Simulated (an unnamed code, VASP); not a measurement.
Two plane-wave programs on ZnO

```xyz
72
Lattice="9.7500 0.0000 0.0000 0.0000 10.4140 0.0000 0.0000 0.0000 22.0674" Properties=species:S:1:pos:R:3 pbc="T T T"
Zn    1.6250    0.0000    2.5000
Zn    0.0000    2.6035    3.4382
Zn    0.0016    0.0171    5.3606
Zn    1.6262    2.6367    6.2293
Zn    1.6283    0.0315    8.2660
Zn    0.0031    2.8259    8.7998
Zn    1.6250    5.2070    2.5000
Zn    0.0000    7.8105    3.4382
Zn   -0.0003    5.2248    5.3600
Zn    1.6248    7.8421    6.2304
Zn    1.6235    5.2379    8.2661
Zn   -0.0005    8.0375    8.8009
Zn    4.8750    0.0000    2.5000
Zn    3.2500    2.6035    3.4382
Zn    3.2508    0.0173    5.3607
Zn    4.8760    2.6350    6.2300
Zn    4.8778    0.0310    8.2657
Zn    3.2532    2.8288    8.8000
Zn    4.8750    5.2070    2.5000
Zn    3.2500    7.8105    3.4382
Zn    3.2499    5.2244    5.3608
Zn    4.8752    7.8436    6.2287
Zn    4.8741    5.2390    8.2651
Zn    3.2490    8.0344    8.7997
Zn    8.1250    0.0000    2.5000
Zn    6.5000    2.6035    3.4382
Zn    6.5012    0.0178    5.3598
Zn    8.1265    2.6359    6.2303
Zn    8.1264    0.0311    8.2650
Zn    6.5022    2.8306    8.8003
Zn    8.1250    5.2070    2.5000
Zn    6.5000    7.8105    3.4382
Zn    6.4996    5.2237    5.3605
Zn    8.1246    7.8428    6.2298
Zn    8.1253    5.2381    8.2651
Zn    6.4995    8.0337    8.8002
O     1.6250    1.9630    2.5000
O     0.0000    4.5665    3.4382
O     0.0012    1.9922    5.3589
O     1.6246    4.6140    6.2902
O     1.6282    2.0114    8.1712
O    -0.0010    4.6565    9.1276
O     1.6250    7.1700    2.5000
O     0.0000    9.7735    3.4382
O    -0.0001    7.1996    5.3588
O     1.6262    9.8201    6.2908
O     1.6236    7.2182    8.1726
O     0.0023    9.8683    9.1274
O     4.8750    1.9630    2.5000
O     3.2500    4.5665    3.4382
O     3.2508    1.9922    5.3588
O     4.8748    4.6129    6.2902
O     4.8779    2.0115    8.1721
O     3.2492    4.6593    9.1269
O     4.8750    7.1700    2.5000
O     3.2500    9.7735    3.4382
O     3.2501    7.1994    5.3589
O     4.8763    9.8211    6.2899
O     4.8746    7.2188    8.1706
O     3.2530    9.8650    9.1276
O     8.1250    1.9630    2.5000
O     6.5000    4.5665    3.4382
O     6.5013    1.9928    5.3589
O     8.1249    4.6136    6.2897
O     8.1261    2.0115    8.1720
O     6.4996    4.6611    9.1280
O     8.1250    7.1700    2.5000
O     6.5000    9.7735    3.4382
O     6.5001    7.1989    5.3588
O     8.1261    9.8206    6.2895
O     8.1259    7.2186    8.1719
O     6.5025    9.8644    9.1278
```

Alike in both runs: task single point; functional PBE; dispersion D3(BJ); k mesh 1 × 1 × 1; occupations gaussian, width 0.03 eV; no spin polarisation.

|  | VASP | unnamed code |
| --- | --- | --- |
| version | VASP 6.6.1 | unnamed code |
| potentials or method | VASP PAW PBE potentials, release 64 (Zn, O), cutoff 520 eV | scalar-relativistic, plane waves, PAW |
| valence electrons in the cell | 648 | 648 |

|  | VASP | unnamed code | unnamed code less VASP |
| --- | --- | --- | --- |
| rms of the force components (eV/Å) | 0.343 | 0.352 | +0.0087 |

Run times:

- unnamed code: 22 s of wall time on 8 threads of an AMD EPYC 7R43 (Zen 3), started by `dft run input.yaml --threads 8 --pin off --max-ram 15360MiB --backend cpu --events-out ev --progress --plain --runs-dir out`.

Each run was timed once on a host shared with other jobs, which can slow it. A run may also have computed things that aren't shown. The unnamed code was a development build.
